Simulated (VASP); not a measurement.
Runs of VASP 6.6.1 on Al3Cl. The structure is that of space group I4/mmm (No. 139), or close to it. The cells are those of the table. 

```tsv
task	cell	k mesh	cutoff (eV)	gap on the mesh (eV)	pressure (GPa)	relaxed volume (Å³/atom)
single point	a = 4.965 Å, angles 126.3, 126.3, 79.4°, 4 atoms	14 × 14 × 14	520	none	0.0	-
relaxation of cell and atoms	relaxed from a = 5.283 Å, angles 135.6, 135.6, 64.7°, 4 atoms	6 × 6 × 6	600	none	-0.1	(a)
single point	a = 4.993 Å, angles 127.0, 127.0, 78.2°, 4 atoms	6 × 6 × 6	520	none	0.0	-
single point	a = 5.283 Å, angles 135.6, 135.6, 64.7°, 4 atoms	6 × 6 × 6	520	none	6.5	-
relaxation of cell and atoms	relaxed from a = 4.993 Å, angles 127.0, 127.0, 78.2°, 4 atoms	14 × 14 × 14	600	none	0.0	19.21
```

Alike in all rows: level PBE; potentials or basis VASP PAW PBE potentials, release 64 (Al, Cl); no spin polarisation; smearing gaussian 0.1 eV.

Problem. Estimate the missing entries.

Solution. (a) 19.28.

Caveats: the cell stands under pressure (at least some runs).

A gap of «none» marks levels without a gap at the run's occupations.

Wall time of the runs with 4 atoms in the input: PBE single point (3 runs), 57 s to 6.9 min each; PBE cell relaxation (2 runs), 8 to 14 min each. They ran on one MPI rank of virtual AMD Turin. Launch command: `mpirun -np 1 vasp_std > vasp.out`. The times give a sense of scale, and aren't a controlled comparison. The hosts were shared, so the times are rough.
